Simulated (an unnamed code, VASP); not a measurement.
**B2F3: VASP beside the unnamed code**

```xyz
5
Lattice="1.4142 0.8165 6.5556 -1.4142 0.8165 6.5556 0.0000 -1.6330 6.5556" Properties=species:S:1:pos:R:3 pbc="T T T"
B     0.0000    0.0000    7.8667
B     0.0000    0.0000   11.8000
F     0.0000    0.0000    0.0000
F     0.0000    0.0000    4.1202
F     0.0000    0.0000   15.5465
```

Alike in both runs: task relaxation of cell and atoms; functional PBE; k mesh 6 × 6 × 6; occupations gaussian, width 0.1 eV; no spin polarisation.

|  | VASP | unnamed code |
| --- | --- | --- |
| version | VASP 6.6.1 | unnamed code |
| potentials or method | VASP PAW PBE potentials, release 64 (B, F), cutoff 600 eV | scalar-relativistic, plane waves, PAW |
| valence electrons in the cell | 27 | 27 |

The unnamed code gave:

```
gap on the k mesh at the Fermi level, each at its own relaxed structure (eV) : none
relaxed volume (Å³/atom)                                                     : 12.08
relaxed length of the cell vector where the two differ most in proportion (Å)              : 7.900
```

What did VASP give for the same quantities?

gap on the k mesh at the Fermi level, each at its own relaxed structure (eV): none; relaxed volume (Å³/atom): 11.64; relaxed length of the cell vector where the two differ most in proportion (Å): 7.619.

A gap of «none» marks a metal or a gap that the smearing closes.

The k mesh is coarse, so the values compare programs but aren't converged. Noted on VASP's run: the volume moved by over 15 %.

Time and hardware:

- unnamed code: 24 s of wall time on 1 thread of an Arm Neoverse V2, started by `dft run input.yaml --threads 1 --pin off --max-ram 2560MiB --backend cpu --events-out ev --progress --plain --runs-dir out`.

Each time is that of a single run on a shared host, so it is rough. The unnamed code's time covers its whole relaxation, of 14 steps. The unnamed code was a development build.
